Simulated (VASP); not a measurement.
# PbS (Fm-3m) in VASP: further runs

Runs on PbS. Level: LDA. Tasks: single point, relaxation of cell and atoms.

Program: VASP 6.6.1. These are calculated values, not measurements. Logs are shortened: lines on timing, memory, paths and dates and some standing lists are left out, and cuts for length are marked.

## (1) The cell of the first run

It takes space group Fm-3m (No. 225, cubic). Conventional cell: a = 5.846 Å, b = 5.846 Å, c = 5.846 Å, α = 90.00°, β = 90.00°, γ = 90.00°. Within 3.9 Å of Pb (site symmetry m-3m) lie 6 S at 2.92 Å. S (site symmetry m-3m) has 6 Pb at 2.92 Å within 3.9 Å.

## (2) Single point, LDA

INCAR

```
PREC     = Accurate       # precision mode
ENCUT    = 500            # plane-wave cutoff, eV
EDIFF    = 1E-6           # SCF threshold, eV
ISMEAR   = 0              # smearing method
SIGMA    = 0.01           # smearing width, eV
LREAL    = F              # projectors in reciprocal space
LASPH    = T              # aspherical terms in the spheres
NELM     = 120            # most SCF steps
ALGO     = Normal         # electronic algorithm
ISIF     = 2              # what is computed and relaxed
LWAVE    = F              # write WAVECAR
LCHARG   = T              # write CHGCAR
GGA      = CA             # functional
LELF     = T              # ELF
LVHAR    = T            
NBANDS   = 17             # bands
GGA_COMPAT= F
```

KPOINTS

```
regular mesh
0
Gamma
  10 10 10
```

POSCAR

```
PbS
1.0
    0.0000000000      2.9231361561      2.9231361561
    2.9231361561      0.0000000000      2.9231361561
    2.9231361561      2.9231361561      0.0000000000
Pb S
1 1
Direct
    0.0000000000      0.0000000000      0.0000000000
    0.5000000000      0.5000000000      0.5000000000
```

Potentials or basis: VASP PAW LDA potentials, release 64 (Pb_d, S).

On the command line:

```bash
> cat potpaw_LDA.64/Pb_d/POTCAR potpaw_LDA.64/S/POTCAR > POTCAR
> mpirun -np 1 vasp_std > vasp.out
```

OUTCAR:

```text
PREC = Accurate
   ENCUT = 500
   EDIFF = 1E-6
   ISMEAR = 0
   LREAL = F
   LASPH = T
   NELM = 120
   ISIF = 2
   GGA = CA

 ion  position               nearest neighbor table
   1  0.000  0.000  0.000-   2 2.92   2 2.92   2 2.92   2 2.92   2 2.92   2 2.92
   2  0.500  0.500  0.500-   1 2.92   1 2.92   1 2.92   1 2.92   1 2.92   1 2.92

  LATTYP: Found a face centered cubic cell.
 ALAT       =     5.8462723122

  Lattice vectors:

 A1 = (   0.0000000000,   2.9231361561,   2.9231361561)
 A2 = (   2.9231361561,   0.0000000000,   2.9231361561)
 A3 = (   2.9231361561,   2.9231361561,   0.0000000000)

Analysis of symmetry for initial positions (statically):
=====================================================================
 Subroutine PRICEL returns:
 Original cell was already a primitive cell.

 Routine SETGRP: Setting up the symmetry group for a
 face centered cubic supercell.

 Subroutine GETGRP returns: Found 48 space group operations
 (whereof 48 operations were pure point group operations)
 out of a pool of 48 trial point group operations.

The static configuration has the point symmetry O_h .

Analysis of symmetry for dynamics (positions and initial velocities):
=====================================================================
 Subroutine PRICEL returns:
 Original cell was already a primitive cell.

 Routine SETGRP: Setting up the symmetry group for a
 face centered cubic supercell.

 Subroutine GETGRP returns: Found 48 space group operations
 (whereof 48 operations were pure point group operations)
 out of a pool of 48 trial point group operations.

The dynamic configuration has the point symmetry O_h .

 Subroutine INISYM returns: Found 48 space group operations
 (whereof 48 operations are pure point group operations),
 and found     1 'primitive' translations

----------------------------------------------------------------------------------------

                                     Primitive cell

  volume of cell :      49.9548

  direct lattice vectors                    reciprocal lattice vectors
     0.000000000  2.923136156  2.923136156    -0.171049165  0.171049165  0.171049165
     2.923136156  0.000000000  2.923136156     0.171049165 -0.171049165  0.171049165
     2.923136156  2.923136156  0.000000000     0.171049165  0.171049165 -0.171049165

  length of vectors
     4.133938797  4.133938797  4.133938797     0.296265845  0.296265845  0.296265845

  position of ions in fractional coordinates (direct lattice)
     0.000000000  0.000000000  0.000000000
     0.500000000  0.500000000  0.500000000

  ion indices of the primitive-cell ions
   primitive index   ion index
                 1           1
                 2           2

----------------------------------------------------------------------------------------

 KPOINTS: regular mesh

Automatic generation of k-mesh.
 Grid dimensions read from file:
 generate k-points for:   10   10   10

 Generating k-lattice:

  Cartesian coordinates                     Fractional coordinates (reciprocal lattice)
    -0.017104917  0.017104917  0.017104917     0.100000000  0.000000000  0.000000000
     0.017104917 -0.017104917  0.017104917     0.000000000  0.100000000  0.000000000
     0.017104917  0.017104917 -0.017104917     0.000000000  0.000000000  0.100000000

  Length of vectors
     0.029626585  0.029626585  0.029626585

  Shift w.r.t. Gamma in fractional coordinates (k-lattice)
     0.000000000  0.000000000  0.000000000

 Subroutine IBZKPT returns following result:
 ===========================================

 Found     47 irreducible k-points:

 Following reciprocal coordinates:
            Coordinates               Weight
  0.000000  0.000000  0.000000      1.000000
  0.100000  0.000000  0.000000      8.000000
  0.200000  0.000000  0.000000      8.000000
  0.300000  0.000000  0.000000      8.000000
  0.400000  0.000000  0.000000      8.000000
  0.500000  0.000000  0.000000      4.000000
[... 16 lines left out ...]
  0.300000  0.300000  0.000000      6.000000
  0.400000  0.300000  0.000000     24.000000
 [... further k-points ...]
   k-points           NKPTS =     47   k-points in BZ     NKDIM =     47   number of bands    NBANDS=     17
   number of dos      NEDOS =    301   number of ions     NIONS =      2
   total plane-waves  NPLWV =  27000
   dimension x,y,z NGX =    30 NGY =   30 NGZ =   30
   dimension x,y,z NGXF=    60 NGYF=   60 NGZF=   60
   ions per type =               1   1
   NGX,Y,Z   is equivalent  to a cutoff of  12.06, 12.06, 12.06 a.u.
   NGXF,Y,Z  is equivalent  to a cutoff of  24.13, 24.13, 24.13 a.u.
 SYSTEM =  unknown system
   PREC   = accura    normal or accurate (medium, high low for compatibility)
   ISTART =      0    job   : 0-new  1-cont  2-samecut
   ICHARG =      2    charge: 1-file 2-atom 10-const
   ISPIN  =      1    spin polarized calculation?
   LNONCOLLINEAR =      F non collinear calculations
   LSORBIT =      F    spin-orbit coupling
   LASPH  =      T    aspherical Exc in radial PAW
   ENCUT  =  500.0 eV  36.75 Ry    6.06 a.u.   7.54  7.54  7.54*2*pi/ulx,y,z
   NELM   =    120;   NELMIN=  2; NELMDL= -5     # of ELM steps
   EDIFF  = 0.1E-05   stopping-criterion for ELM
   LREAL  =      F    real-space projection
   EDIFFG = 0.1E-04   stopping-criterion for IOM
   NSW    =      0    number of steps for IOM
   IBRION =     -1    ionic relax: 0-MD 1-quasi-New 2-CG
   NFREE  =      0    steps in history (QN), initial steepest desc. (CG)
   ISIF   =      2    stress and relaxation
   ISYM   =      2    0-nonsym 1-usesym 2-fastsym
   POTIM  = 0.5000    time-step for ionic-motion
   TEBEG  =    0.0;   TEEND  =   0.0 temperature during run
   PSTRESS=    0.0 pullay stress
   NELECT =      20.0000    total number of electrons
   NUPDOWN=      -1.0000    fix difference up-down
   EMIN   =  10.00;   EMAX   =-10.00  energy-range for DOS
   EFERMI =   0.00;   METHOD = LEGACY
   ISMEAR =     0;   SIGMA  =   0.01  broadening in eV -4-tet -1-fermi 0-gaus
   EFERMI_NEDOS =   21; number of points for ismear=-14 and -15
   IALGO  =     38    algorithm
   IMIX   =      4    mixing-type and parameters
     AMIX     =   0.40;   BMIX     =  1.00
     AMIX_MAG =   1.60;   BMIX_MAG =  1.00
  volume/ion in A,a.u.               =      24.98       168.56
[... 25 lines left out ...]

 E-fermi :   6.2618     XC(G=0): -10.2284

 val. band max:        6.2422539442   @ k =   0.5000   0.0000   0.0000
 cond. band min:       6.2813612774   @ k =   0.5000   0.0000   0.0000
 fundamental gap:      0.0391073332
 Fermi energy:         6.2618076117

 k-point     1 :       0.0000    0.0000    0.0000
  band No.  band energies     occupation
      1     -10.6722      2.00000
      2     -10.6722      2.00000
      3     -10.6722      2.00000
      4     -10.6646      2.00000
      5     -10.6646      2.00000
      6      -7.7890      2.00000
[... 9 lines left out ...]
     16      12.7208      0.00000
     17      14.4896      0.00000

 k-point     2 :       0.1000    0.0000    0.0000
  band No.  band energies     occupation
      1     -10.6718      2.00000
      2     -10.6712      2.00000
      3     -10.6712      2.00000
      4     -10.6640      2.00000
      5     -10.6640      2.00000
      6      -7.6952      2.00000
[... 9 lines left out ...]
     16      12.9904      0.00000
     17      15.4149      0.00000

 k-point     3 :       0.2000    0.0000    0.0000
  band No.  band energies     occupation
      1     -10.6794      2.00000
      2     -10.6794      2.00000
      3     -10.6709      2.00000
      4     -10.6515      2.00000
      5     -10.6515      2.00000
      6      -7.4247      2.00000
[... 9 lines left out ...]
     16      13.5828      0.00000
     17      17.4432      0.00000

 k-point     4 :       0.3000    0.0000    0.0000
  band No.  band energies     occupation
      1     -10.6908      2.00000
      2     -10.6908      2.00000
      3     -10.6703      2.00000
      4     -10.6345      2.00000
      5     -10.6344      2.00000
      6      -7.0195      2.00000
[... 9 lines left out ...]
     16      14.4500      0.00000
     17      18.6395      0.00000

 k-point     5 :       0.4000    0.0000    0.0000
  band No.  band energies     occupation
      1     -10.7002      2.00000
      2     -10.7002      2.00000
      3     -10.6702      2.00000
      4     -10.6205      2.00000
      5     -10.6205      2.00000
      6      -6.5918      2.00000
[... 9 lines left out ...]
     16      15.5052      0.00000
     17      17.6713      0.00000

 k-point     6 :       0.5000    0.0000    0.0000
  band No.  band energies     occupation
      1     -10.7038      2.00000
      2     -10.7038      2.00000
      3     -10.6703      2.00000
      4     -10.6152      2.00000
      5     -10.6152      2.00000
      6      -6.3852      2.00000
[... 9 lines left out ...]
     16      16.1978      0.00000
     17      16.7184      0.00000

 k-point     7 :       0.1000    0.1000    0.0000
  band No.  band energies     occupation
      1     -10.6753      2.00000
      2     -10.6742      2.00000
      3     -10.6655      2.00000
      4     -10.6655      2.00000
      5     -10.6616      2.00000
      6      -7.6626      2.00000
[... 9 lines left out ...]
     16      13.5855      0.00000
     17      15.3837      0.00000

 k-point     8 :       0.2000    0.1000    0.0000
  band No.  band energies     occupation
      1     -10.6873      2.00000
      2     -10.6759      2.00000
      3     -10.6681      2.00000
      4     -10.6567      2.00000
      5     -10.6495      2.00000
      6      -7.4473      2.00000
[... 9 lines left out ...]
     16      14.2132      0.00000
     17      16.2591      0.00000
[... 203 lines left out ...]
      1     -10.7531      2.00000
      2     -10.6776      2.00000
      3     -10.6678      2.00000
      4     -10.6308      2.00000
      5     -10.6114      2.00000
      6      -6.2277      2.00000
[... 9 lines left out ...]
     16      16.6073      0.00000
     17      17.1972      0.00000

 k-point    20 :      -0.4000    0.2000    0.0000
  band No.  band energies     occupation
      1     -10.7427      2.00000
      2     -10.6849      2.00000
      3     -10.6581      2.00000
      4     -10.6335      2.00000
      5     -10.6175      2.00000
      6      -6.1745      2.00000
[... 9 lines left out ...]
     16      15.4890      0.00000
     17      17.9218      0.00000

 k-point    21 :      -0.3000    0.2000    0.0000
  band No.  band energies     occupation
      1     -10.7228      2.00000
      2     -10.6878      2.00000
      3     -10.6581      2.00000
      4     -10.6336      2.00000
      5     -10.6309      2.00000
      6      -6.4584      2.00000
[... 9 lines left out ...]
     16      16.0802      0.00000
     17      17.2959      0.00000

 k-point    22 :      -0.2000    0.2000    0.0000
  band No.  band energies     occupation
      1     -10.7006      2.00000
      2     -10.6868      2.00000
      3     -10.6651      2.00000
      4     -10.6448      2.00000
      5     -10.6334      2.00000
      6      -6.8683      2.00000
[... 9 lines left out ...]
     16      16.0323      0.00000
     17      16.4374      0.00000

 k-point    23 :       0.3000    0.3000    0.0000
  band No.  band energies     occupation
      1     -10.7726      2.00000
      2     -10.6932      2.00000
      3     -10.6441      2.00000
      4     -10.6245      2.00000
      5     -10.6245      2.00000
      6      -6.7129      2.00000
[... 9 lines left out ...]
     16      16.8657      0.00000
     17      17.0568      0.00000

 k-point    24 :       0.4000    0.3000    0.0000
  band No.  band energies     occupation
      1     -10.7983      2.00000
      2     -10.6934      2.00000
      3     -10.6464      2.00000
      4     -10.6168      2.00000
      5     -10.6121      2.00000
      6      -6.3738      2.00000
[... 9 lines left out ...]
     16      17.2413      0.00000
     17      17.8151      0.00000

 [... further k-points ...]

------------------------ aborting loop because EDIFF is reached ----------------------------------------

  FORCE on cell =-STRESS in cart. coord.  units (eV):
  Direction    XX          YY          ZZ          XY          YZ          ZX
  --------------------------------------------------------------------------------------
  -------------------------------------------------------------------------------------
  Total        0.0163380      0.0163380      0.0163380      0.0000000      0.0000000     -0.0000000
  in kB        0.5240028      0.5240028      0.5240028      0.0000000      0.0000000     -0.0000000
  external PRESSURE =       0.5240028 kB  Pullay stress =       0.0000000 kB

 VOLUME and BASIS-vectors are now :
 -----------------------------------------------------------------------------
  energy-cutoff  :      500.00
  volume of cell :       49.95
      direct lattice vectors                 reciprocal lattice vectors
     0.000000000  2.923136156  2.923136156    -0.171049165  0.171049165  0.171049165
     2.923136156  0.000000000  2.923136156     0.171049165 -0.171049165  0.171049165
     2.923136156  2.923136156  0.000000000     0.171049165  0.171049165 -0.171049165

 POSITION                                       TOTAL-FORCE (eV/Angst)
 -----------------------------------------------------------------------------------
      0.00000      0.00000      0.00000        -0.000000     -0.000000      0.000000
      2.92314      2.92314      2.92314         0.000000      0.000000     -0.000000
 -----------------------------------------------------------------------------------
    total drift:                               -0.000000      0.000000      0.000000

  FREE ENERGIE OF THE ION-ELECTRON SYSTEM (eV)
  ---------------------------------------------------
  free  energy   TOTEN  =        -9.9982499744 eV

  energy  without entropy=       -9.9982489881  energy(sigma->0) =       -9.99824948
```

Wall time 36 s (1 thread of Intel Xeon (Emerald Rapids), shared host); peak memory 0.17 GiB.

Results:

```yaml
Free_energy: -9.9982 eV
Pressure: 0.1 GPa
Band_gap_on_the_k_mesh: 0.04 eV
```

Caveat: spin-orbit coupling is left out, which moves the levels of the heavy elements. A k mesh can miss the band edges.

## (3) Single point, LDA

This run uses another cell than the first one, of 25.93 Å³/atom.

INCAR

```
SYSTEM = PbS
  PREC = Accurate
  ENCUT = 500
  EDIFF = 1E-6
  ISMEAR = 0
  SIGMA = 0.1
  LREAL = .FALSE.
  LASPH = .TRUE.
  NELM = 120
  ALGO = Normal
  ISIF = 2
  LWAVE = .FALSE.
  LCHARG = .TRUE.
  GGA = CA
  LELF = .TRUE.
  LVHAR = .TRUE.
  NBANDS = 17
  GGA_COMPAT = .FALSE.
```

KPOINTS

```
Automatic mesh
0
G
  6 6 6
  0 0 0
```

POSCAR

```
PbS
1.0
    0.0000000000      2.9600000000      2.9600000000
    2.9600000000      0.0000000000      2.9600000000
    2.9600000000      2.9600000000      0.0000000000
Pb S
1 1
Direct
    0.0000000000      0.0000000000      0.0000000000
    0.5000000000      0.5000000000      0.5000000000
```

Potentials or basis: VASP PAW LDA potentials, release 64 (Pb_d, S).

On the command line:

```bash
> cat potpaw_LDA.64/Pb_d/POTCAR potpaw_LDA.64/S/POTCAR > POTCAR
> mpirun -np 1 vasp_std > vasp.out
```

Run time: 10 s. Hardware: 1 thread of Intel Xeon (Emerald Rapids), shared host; peak memory 0.16 GiB.

Results (log left out):

```
Free energy            : -9.9888 eV
Pressure               : -2.3 GPa
Band gap on the k mesh : 0.19 eV
```

Levels at points of the mesh, in eV from the valence-band top:
| k point | band 8 | band 9 | band 10 | band 11 | band 12 | band 13 |
| --- | --- | --- | --- | --- | --- | --- |
| (0.00, 0.00, 0.00) | -2.20 | -2.20 | -2.20 | 5.08 | 5.08 | 5.08 |
| (0.50, 0.00, 0.00) | -1.79 | -1.79 | 0.00 | 0.19 | 1.82 | 1.82 |
| (0.50, 0.50, 0.00) | -5.31 | -3.51 | -3.51 | 3.70 | 5.47 | 5.58 |

Caveat: spin-orbit coupling is left out, which moves the levels of the heavy elements.

## (4) Relaxation of cell and atoms, LDA

This run uses another cell than the first one, of 25.93 Å³/atom.

INCAR

```
SYSTEM = PbS
PREC = Accurate ; ENCUT = 500
EDIFF = 1E-7 ; ISMEAR = 0
SIGMA = 0.01 ; LREAL = .FALSE.
LASPH = .TRUE. ; NELM = 120
ALGO = Normal ; ISIF = 3
LWAVE = .FALSE. ; LCHARG = .FALSE.
IBRION = 2 ; NSW = 100
EDIFFG = -0.002 ; GGA_COMPAT = .FALSE.
NELMIN = 4
```

KPOINTS

```
Automatic mesh
0
G
  10 10 10
  0 0 0
```

POSCAR is that of step 3.

On the command line:

```bash
> cat potpaw_LDA.64/Pb_d/POTCAR potpaw_LDA.64/S/POTCAR > POTCAR
> mpirun -np 1 vasp_std > vasp.out
```

It took 99 s on 1 thread of Intel Xeon 8481C, shared host; peak memory 0.18 GiB.

Results (log left out):

```
Free energy                           : -9.9991 eV
Relaxed volume                        : 25.00 Å³/atom
Relaxed cell                          : a = 4.135 Å, b = 4.135 Å, c = 4.135 Å, α = 60.00°, β = 60.00°, γ = 60.00°
Space group after relaxing (to 0.1 Å) : Fm-3m (No. 225)
Energy gained by relaxing             : 6.6 meV/atom
Ionic steps                           : 17
Pressure after relaxing               : 0.0 GPa
Band gap on the k mesh                : 0.04 eV
```

Step by step:
| step | energy change (eV) | largest force (eV/Å) | pressure (GPa) | volume (Å³) |
| --- | --- | --- | --- | --- |
| 1 | 0.0000 | 0.0000 | -2.22 | 51.87 |
| 2 | -0.0109 | 0.0000 | 0.96 | 49.22 |
| 3 | -0.0133 | 0.0000 | 0.02 | 49.99 |
| 4 | -0.0133 | 0.0000 | -0.03 | 50.03 |
| 5 | -0.0133 | 0.0000 | -0.03 | 50.02 |
| 6 | -0.0133 | 0.0000 | -0.03 | 50.02 |
| 7 | -0.0133 | 0.0000 | -0.03 | 50.02 |
| 8 | -0.0133 | 0.0000 | -0.03 | 50.02 |
| 9 | -0.0133 | 0.0000 | -0.03 | 50.02 |
| 10 | -0.0133 | 0.0000 | -0.03 | 50.02 |
| 11 | -0.0133 | 0.0000 | -0.03 | 50.02 |
| 12 | -0.0133 | 0.0000 | -0.03 | 50.02 |
| 13 | -0.0133 | 0.0000 | -0.03 | 50.02 |
| 14 | -0.0133 | 0.0000 | -0.03 | 50.02 |
| 15 | -0.0133 | 0.0000 | -0.02 | 50.02 |
| 16 | -0.0133 | 0.0000 | -0.02 | 50.01 |
| 17 | -0.0133 | 0.0000 | -0.01 | 50.01 |

Final structure:
```cif
data_structure
_symmetry_space_group_name_H-M 'P 1'
_symmetry_Int_Tables_number 1
_cell_length_a 4.1353
_cell_length_b 4.1353
_cell_length_c 4.1353
_cell_angle_alpha 60.000
_cell_angle_beta 60.000
_cell_angle_gamma 60.000
_cell_volume 50.01
loop_
_atom_site_label
_atom_site_type_symbol
_atom_site_fract_x
_atom_site_fract_y
_atom_site_fract_z
_atom_site_occupancy
Pb1 Pb 0.00000 0.00000 0.00000 1
S1 S 0.50000 0.50000 0.50000 1
```

Levels at points of the mesh, in eV from the valence-band top:
| k point | band 6 | band 7 | band 8 | band 9 | band 10 | band 11 | band 12 | band 13 | band 14 |
| --- | --- | --- | --- | --- | --- | --- | --- | --- | --- |
| (0.00, 0.00, 0.00) | -14.02 | -6.06 | -2.43 | -2.43 | -2.43 | 5.14 | 5.14 | 5.14 | 6.48 |
| (0.50, 0.00, 0.00) | -12.62 | -9.25 | -1.99 | -1.99 | 0.00 | 0.04 | 1.68 | 1.68 | 8.47 |
| (0.50, 0.50, 0.00) | -12.10 | -7.40 | -5.69 | -3.80 | -3.80 | 3.48 | 5.55 | 5.67 | 5.67 |

Caveat: spin-orbit coupling is left out, which moves the levels of the heavy elements. A k mesh can miss the band edges.

## (5) Summary

```tsv
task	cell	k mesh	smearing	gap on the mesh (eV)	pressure (GPa)
single point	a = 4.134 Å, angles 60.0°, 2 atoms	10 × 10 × 10	gaussian 0.01 eV	0.04	0.1
single point	a = 4.186 Å, angles 60.0°, 2 atoms	6 × 6 × 6	gaussian 0.1 eV	0.19	-2.3
relaxation of cell and atoms	relaxed from a = 4.186 Å, angles 60.0°, 2 atoms	10 × 10 × 10	gaussian 0.01 eV	0.04	0.0
```

Alike in all rows: level LDA; potentials or basis VASP PAW LDA potentials, release 64 (Pb_d, S); no spin polarisation; cutoff (eV) 500.

Caveats: spin-orbit coupling is left out, which moves the levels of the heavy elements.

Absolute energies hang on the potentials; compare differences alone.
